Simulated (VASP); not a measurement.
# Ge2P2Pb (Cc) in VASP: single point with PBEsol

Aim: the single point of Ge2P2Pb with PBEsol.

Everything below comes from runs of VASP 6.6.1. Logs are shortened: lines on timing, memory, paths and dates and some standing lists are left out, and cuts for length are marked.

### 1 The cell of the first run

Symmetry: Cc, No. 9, monoclinic system. The conventional cell has a = 12.158 Å, b = 6.326 Å, c = 6.945 Å, α = 90.00°, β = 121.04°, γ = 90.00°. Within 3.1 Å of Ge (site symmetry 1) lie 3 P at 2.38 to 2.40 Å and 1 Pb at 3.08 Å. Within 3.6 Å of Ge (site symmetry 1) lie 3 P at 2.38 to 2.43 Å and 1 Pb at 3.14 Å and 3 Ge at 3.31 to 3.51 Å. Within 3.1 Å of P (site symmetry 1) lie 3 Ge at 2.38 to 2.43 Å and 1 Pb at 2.81 Å. P (site symmetry 1) has 3 Ge at 2.38 to 2.40 Å and 1 Pb at 2.75 Å within 3.1 Å. Pb (site symmetry 1) has 2 P at 2.75 to 2.81 Å and 3 Ge at 3.08 to 3.32 Å and 2 Pb at 3.50 Å within 3.6 Å.

### 2 Single point, PBEsol

Input file INCAR:

```
SYSTEM = Ge2P2Pb
PREC = Accurate
ENCUT = 500
EDIFF = 1E-6
ISMEAR = -1
SIGMA = 0.03
LREAL = .FALSE.
LASPH = .TRUE.
NELM = 120
ALGO = Normal
ISIF = 2
LWAVE = .FALSE.
LCHARG = .FALSE.
GGA = PS
NBANDS = 63
GGA_COMPAT = .FALSE.
```

Input file KPOINTS:

```
regular mesh
0
G
  4 4 4
  0 0 0
```

Input file POSCAR:

```
Ge2P2Pb
1.0
    6.0774794653     -3.1630230888      0.1421776201
    6.0774794653      3.1630230888      0.1421776201
   -3.7196498580      0.0000000000      5.8654005947
Ge P Pb
4 4 2
Direct
    0.5693555164      0.3281330859      0.3467220084
    0.3281330859      0.5693555164      0.8467220084
    0.8204391807      0.7385511236      0.3190243866
    0.7385511236      0.8204391807      0.8190243866
    0.2291509332      0.4176189077      0.4477219032
    0.4176189077      0.2291509332     -0.0522780968
    0.5481384406      0.7194432711      0.4271764489
    0.7194432711      0.5481384406     -0.0728235511
    1.0332039935      0.0961645472      0.7093562529
    0.0961645472      1.0332039935      1.2093562529
```

Potentials or basis: VASP PAW PBE potentials, release 64 (Ge_d, P, Pb_d).

Run with:

```bash
cat potpaw_PBE.64/Ge_d/POTCAR potpaw_PBE.64/P/POTCAR potpaw_PBE.64/Pb_d/POTCAR > POTCAR
mpirun -np 1 vasp_std > vasp.out
```

OUTCAR:

```text
SYSTEM = Ge2P2Pb
   PREC = Accurate
   ENCUT = 500
   EDIFF = 1E-6
   ISMEAR = -1
   LREAL = .FALSE.
   LASPH = .TRUE.
   NELM = 120
   ISIF = 2
   GGA = PS

 ion  position               nearest neighbor table
   1  0.569  0.328  0.347-   6 2.38   5 2.40   7 2.40   9 3.08  10 3.32
   2  0.328  0.569  0.847-   5 2.38   6 2.40   8 2.40  10 3.08   9 3.32
   3  0.820  0.739  0.319-   8 2.38   7 2.39   5 2.43   9 3.14
   4  0.739  0.820  0.819-   7 2.38   8 2.39   6 2.43  10 3.14
   5  0.229  0.418  0.448-   2 2.38   1 2.40   3 2.43  10 2.81
   6  0.418  0.229  0.948-   1 2.38   2 2.40   4 2.43   9 2.81
   7  0.548  0.719  0.427-   4 2.38   3 2.39   1 2.40  10 2.75
   8  0.719  0.548  0.927-   3 2.38   4 2.39   2 2.40   9 2.75
   9  0.033  0.096  0.709-   8 2.75   6 2.81   1 3.08   3 3.14   2 3.32  10 3.50  10 3.50
  10  0.096  0.033  0.209-   7 2.75   5 2.81   2 3.08   4 3.14   1 3.32   9 3.50   9 3.50

  LATTYP: Found a base centered monoclinic cell.
 ALAT       =    12.1582846038
 B/A-ratio  =     0.5203074598
 C/A-ratio  =     0.5712491658
 COS(beta)  =    -0.5156576461

  Lattice vectors:

 A1 = (   6.0774794653,  -3.1630230888,   0.1421776201)
 A2 = (   6.0774794653,   3.1630230888,   0.1421776201)
 A3 = (  -3.7196498580,   0.0000000000,   5.8654005947)

Analysis of symmetry for initial positions (statically):
=====================================================================
 Subroutine PRICEL returns:
 Original cell was already a primitive cell.

 Routine SETGRP: Setting up the symmetry group for a
 base centered monoclinic supercell.

 Subroutine GETGRP returns: Found  2 space group operations
 (whereof  1 operations were pure point group operations)
 out of a pool of  4 trial point group operations.

The static configuration has the point symmetry C_1 .
 The point group associated with its full space group is C_1h.

Analysis of symmetry for dynamics (positions and initial velocities):
=====================================================================
 Subroutine PRICEL returns:
 Original cell was already a primitive cell.

 Routine SETGRP: Setting up the symmetry group for a
 base centered monoclinic supercell.

 Subroutine GETGRP returns: Found  2 space group operations
 (whereof  1 operations were pure point group operations)
 out of a pool of  4 trial point group operations.

The dynamic configuration has the point symmetry C_1 .
 The point group associated with its full space group is C_1h.

 Subroutine INISYM returns: Found  2 space group operations
 (whereof  1 operations are pure point group operations),
 and found     1 'primitive' translations

----------------------------------------------------------------------------------------

                                     Primitive cell

  volume of cell :     228.8492

  direct lattice vectors                    reciprocal lattice vectors
     6.077479465 -3.163023089  0.142177620     0.081068233 -0.158076620  0.051410886
     6.077479465  3.163023089  0.142177620     0.081068233  0.158076620  0.051410886
    -3.719649858  0.000000000  5.865400595    -0.003930197  0.000000000  0.167998934

  length of vectors
     6.852786746  6.852786746  6.945409938     0.184941492  0.184941492  0.168044899

  position of ions in fractional coordinates (direct lattice)
     0.569355516  0.328133086  0.346722008
     0.328133086  0.569355516  0.846722008
     0.820439181  0.738551124  0.319024387
     0.738551124  0.820439181  0.819024387
     0.229150933  0.417618908  0.447721903
     0.417618908  0.229150933  0.947721903
     0.548138441  0.719443271  0.427176449
     0.719443271  0.548138441  0.927176449
     0.033203994  0.096164547  0.709356253
     0.096164547  0.033203994  0.209356253

  ion indices of the primitive-cell ions
   primitive index   ion index
                 1           1
                 2           2
                 3           3
                 4           4
                 5           5
                 6           6
                 7           7
                 8           8
                 9           9
                10          10

----------------------------------------------------------------------------------------

 KPOINTS: regular mesh

Automatic generation of k-mesh.
 Grid dimensions read from file:
 generate k-points for:    4    4    4

 Generating k-lattice:

  Cartesian coordinates                     Fractional coordinates (reciprocal lattice)
     0.020267058 -0.039519155  0.012852722     0.250000000  0.000000000  0.000000000
     0.020267058  0.039519155  0.012852722     0.000000000  0.250000000  0.000000000
    -0.000982549  0.000000000  0.041999733     0.000000000  0.000000000  0.250000000

  Length of vectors
     0.046235373  0.046235373  0.042011225

  Shift w.r.t. Gamma in fractional coordinates (k-lattice)
     0.000000000  0.000000000  0.000000000

 Subroutine IBZKPT returns following result:
 ===========================================

 Found     24 irreducible k-points:

 Following reciprocal coordinates:
            Coordinates               Weight
  0.000000  0.000000  0.000000      1.000000
  0.250000 -0.000000  0.000000      4.000000
  0.500000 -0.000000  0.000000      2.000000
  0.250000  0.250000  0.000000      2.000000
  0.500000  0.250000  0.000000      4.000000
 -0.250000  0.250000  0.000000      2.000000
[... 16 lines left out ...]
 -0.250000  0.250000  0.500000      2.000000
  0.500000  0.500000  0.500000      1.000000
   k-points           NKPTS =     24   k-points in BZ     NKDIM =     24   number of bands    NBANDS=     63
   number of dos      NEDOS =    301   number of ions     NIONS =     10
   total plane-waves  NPLWV = 135000
   dimension x,y,z NGX =    50 NGY =   50 NGZ =   54
   dimension x,y,z NGXF=   100 NGYF=  100 NGZF=  108
   ions per type =               4   4   2
   NGX,Y,Z   is equivalent  to a cutoff of  12.13, 12.13, 12.93 a.u.
   NGXF,Y,Z  is equivalent  to a cutoff of  24.26, 24.26, 25.85 a.u.
 SYSTEM =  Ge2P2Pb
   PREC   = accura    normal or accurate (medium, high low for compatibility)
   ISTART =      0    job   : 0-new  1-cont  2-samecut
   ICHARG =      2    charge: 1-file 2-atom 10-const
   ISPIN  =      1    spin polarized calculation?
   LNONCOLLINEAR =      F non collinear calculations
   LSORBIT =      F    spin-orbit coupling
   LASPH  =      T    aspherical Exc in radial PAW
   ENCUT  =  500.0 eV  36.75 Ry    6.06 a.u.  12.49 12.49 12.66*2*pi/ulx,y,z
   NELM   =    120;   NELMIN=  2; NELMDL= -5     # of ELM steps
   EDIFF  = 0.1E-05   stopping-criterion for ELM
   LREAL  =      F    real-space projection
   EDIFFG = 0.1E-04   stopping-criterion for IOM
   NSW    =      0    number of steps for IOM
   IBRION =     -1    ionic relax: 0-MD 1-quasi-New 2-CG
   NFREE  =      0    steps in history (QN), initial steepest desc. (CG)
   ISIF   =      2    stress and relaxation
   ISYM   =      2    0-nonsym 1-usesym 2-fastsym
   POTIM  = 0.5000    time-step for ionic-motion
   TEBEG  =    0.0;   TEEND  =   0.0 temperature during run
   PSTRESS=    0.0 pullay stress
   NELECT =     104.0000    total number of electrons
   NUPDOWN=      -1.0000    fix difference up-down
   EMIN   =  10.00;   EMAX   =-10.00  energy-range for DOS
   EFERMI =   0.00;   METHOD = LEGACY
   ISMEAR =    -1;   SIGMA  =   0.03  broadening in eV -4-tet -1-fermi 0-gaus
   EFERMI_NEDOS =   21; number of points for ismear=-14 and -15
   IALGO  =     38    algorithm
   IMIX   =      4    mixing-type and parameters
     AMIX     =   0.40;   BMIX     =  1.00
     AMIX_MAG =   1.60;   BMIX_MAG =  1.00
  volume/ion in A,a.u.               =      22.88       154.44
  Fermi-wavevector in a.u.,A,eV,Ry     =   1.258644  2.378492 21.554134  1.584184
  Thomas-Fermi vector in A             =   2.392243
   LORBIT       =      0    0 simple, 1 ext, 2 COOP (PROOUT), +10 PAW based schemes
   GGA     = PS    functional components
   LHFCALC =     F    Hartree Fock is set to
   AEXX    =    0.0000 exact exchange contribution
   IVDW    =     0    specifies the selected vdW correction
   LEPSILON=     F    determine dielectric tensor
   LRPA    =     F    only Hartree local field effects (RPA)
 non-spin polarized calculation
  energy-cutoff  :      500.00
  volume of cell :      228.85
 maximum number of plane-waves:      5839
 NGX is ok and might be reduce to    50
   NGX = 25   NGY = 25   NGZ = 25

 number of electron     104.0000011 magnetization

 Free energy of the ion-electron system (eV)
  ---------------------------------------------------
  ext. energy  EPLUGINS =         0.00000000
  ---------------------------------------------------
  free energy    TOTEN  =       -49.86931550 eV

  energy without entropy =      -49.86392203  energy(sigma->0) =      -49.86661876

 E-fermi :   5.7230     XC(G=0): -10.1357

 val. band max:        5.7097885995   @ k =  -0.2500   0.0000   0.2500
 cond. band min:       5.8089918877   @ k =   0.2500  -0.0000   0.5000
 fundamental gap:      0.0992032881
 Fermi energy:         5.7230297863

 k-point     1 :       0.0000    0.0000    0.0000
  band No.  band energies     occupation
      1     -18.8514      2.00000
      2     -18.8512      2.00000
      3     -18.8416      2.00000
      4     -18.8384      2.00000
      5     -18.8188      2.00000
      6     -18.8175      2.00000
[... 55 lines left out ...]
     62       9.1756      0.00000
     63       9.6115      0.00000

 k-point     2 :       0.2500   -0.0000    0.0000
  band No.  band energies     occupation
      1     -18.8515      2.00000
      2     -18.8512      2.00000
      3     -18.8416      2.00000
      4     -18.8384      2.00000
      5     -18.8188      2.00000
      6     -18.8176      2.00000
[... 1441 lines left out ...]
     62       9.6630      0.00000
     63      10.2137      0.00000

 k-point    24 :       0.5000    0.5000    0.5000
  band No.  band energies     occupation
      1     -18.8516      2.00000
      2     -18.8516      2.00000
      3     -18.8399      2.00000
      4     -18.8399      2.00000
      5     -18.8183      2.00000
      6     -18.8183      2.00000
[... 55 lines left out ...]
     62       9.3778      0.00000
     63      10.3885      0.00000

------------------------ aborting loop because EDIFF is reached ----------------------------------------

  FORCE on cell =-STRESS in cart. coord.  units (eV):
  Direction    XX          YY          ZZ          XY          YZ          ZX
  --------------------------------------------------------------------------------------
  -------------------------------------------------------------------------------------
  Total       -0.0582270     -0.0713564     -0.1251075      0.0000000      0.0000000     -0.0021584
  in kB       -0.4076484     -0.4995677     -0.8758798      0.0000000      0.0000000     -0.0151111
  external PRESSURE =      -0.5943653 kB  Pullay stress =       0.0000000 kB

 VOLUME and BASIS-vectors are now :
 -----------------------------------------------------------------------------
  energy-cutoff  :      500.00
  volume of cell :      228.85
      direct lattice vectors                 reciprocal lattice vectors
     6.077479465 -3.163023089  0.142177620     0.081068233 -0.158076620  0.051410886
     6.077479465  3.163023089  0.142177620     0.081068233  0.158076620  0.051410886
    -3.719649858  0.000000000  5.865400595    -0.003930197  0.000000000  0.167998934

 POSITION                                       TOTAL-FORCE (eV/Angst)
 -----------------------------------------------------------------------------------
      4.16478     -0.76299      2.16127         0.003628      0.001709     -0.000223
      2.30496      0.76299      5.09397         0.003628     -0.001709     -0.000223
      8.28807     -0.25901      2.09286         0.000814     -0.002640     -0.001364
      6.42825      0.25901      5.02556         0.000814      0.002640     -0.001364
      2.26536      0.59613      2.71802         0.002601      0.004465      0.005134
      0.40554     -0.59613      5.65072         0.002601     -0.004465      0.005134
      6.11476      0.54184      2.68578        -0.000172     -0.005662      0.007800
      4.25493     -0.54184      5.61848        -0.000172      0.005662      0.007800
     -1.85232      0.19915      4.17905        -0.006871     -0.001186     -0.011347
      0.00750     -0.19915      1.24635        -0.006871      0.001186     -0.011347
 -----------------------------------------------------------------------------------
    total drift:                               -0.000655     -0.000000      0.001821

  FREE ENERGIE OF THE ION-ELECTRON SYSTEM (eV)
  ---------------------------------------------------
  free  energy   TOTEN  =       -49.8693154953 eV

  energy  without entropy=      -49.8639220329  energy(sigma->0) =      -49.86661876
```

Wall time 8.8 min (1 thread of Intel Xeon 8481C, shared host); peak memory 0.53 GiB.

Results:

```
Free energy            : -49.8693 eV
Pressure               : -0.1 GPa
Largest force          : 0.013 eV/Å
Band gap on the k mesh : zero (bands 52 and 53 overlap by 1.33 eV)
```

Forces in eV/Å, atoms in the order of the input:
```
Ge   0.004  0.002  0.000
Ge   0.004 -0.002  0.000
Ge   0.001 -0.003 -0.001
Ge   0.001  0.003 -0.001
P    0.003  0.004  0.005
P    0.003 -0.004  0.005
P    0.000 -0.006  0.008
P    0.000  0.006  0.008
Pb  -0.007 -0.001 -0.011
Pb  -0.007  0.001 -0.011
```

Levels at points of the mesh, in eV from the Fermi level:
```csv
k point,band 49,band 50,band 51,band 52,band 53,band 54,band 55,band 56
"(0.00, 0.00, 0.00)",-1.59,-0.65,-0.35,0.52,0.82,1.73,1.98,2.05
"(0.50, 0.00, 0.00)",-1.73,-1.06,-0.73,-0.26,-0.04,0.97,1.31,1.74
"(0.50, 0.50, 0.00)",-2.18,-1.83,-1.14,-0.89,-0.81,1.00,1.45,1.64
"(0.00, 0.00, 0.50)",-1.26,-1.26,0.24,0.24,0.84,0.84,1.68,1.68
"(0.50, 0.00, 0.50)",-1.68,-1.21,-1.01,-0.22,0.40,0.85,1.58,1.73
"(0.50, 0.50, 0.50)",-1.69,-1.69,-0.63,-0.63,0.91,0.91,1.39,1.39
```

Caveat: the PAW data sets were made with another functional, which shifts forces and pressure a little; spin-orbit coupling is left out, which moves the levels of the heavy elements.

The gap in the log of VASP goes by the Fermi energy; the results here count the filled bands.